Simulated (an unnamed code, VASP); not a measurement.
**MgO in VASP and in the unnamed code**

```xyz
2
Lattice="0.0000 2.1268 2.1268 2.1268 0.0000 2.1268 2.1268 2.1268 0.0000" Properties=species:S:1:pos:R:3 pbc="T T T"
Mg    0.0000    0.0000    0.0000
O     2.1268    2.1268    2.1268
```

Alike in both runs: functional PBE; k mesh 10 × 10 × 10; occupations gaussian, width 0.02 eV; no spin polarisation.

The unnamed code relaxed the structure, and its values are those at the end. VASP's run is a single point on that final structure, the one shown.

|  | VASP | unnamed code |
| --- | --- | --- |
| version | VASP 6.6.1 | unnamed code |
| potentials or method | VASP PAW PBE potentials, release 64 (Mg_sv, O) | scalar-relativistic, plane waves, PAW |
| plane-wave cutoff (eV) | 840 | 420 |
| valence electrons in the cell | 16 | 16 |

|  | VASP | unnamed code | unnamed code less VASP |
| --- | --- | --- | --- |
| gap on the k mesh at the Fermi level (eV) | 4.46 | 4.46 | +0.003 |
| least direct gap on the mesh (eV) | 4.46 | 4.46 | +0.003 |
| pressure (GPa) | 0.1 | 0.0 | -0.04 |

With one functional, cell and mesh, what is left measures potentials, basis and numerics.

Cost of the runs:

- unnamed code: 4.2 s of wall time on 2 threads of an Intel Xeon 6975P-C (Granite Rapids), started by `dft run input.yaml --threads 2 --pin off --max-ram 5120MiB --backend cpu --events-out ev --progress --plain --runs-dir out`.

Each time is that of a single run on a shared host, so it is rough. The unnamed code's time covers its whole relaxation, of 7 steps. The unnamed code was a development build.
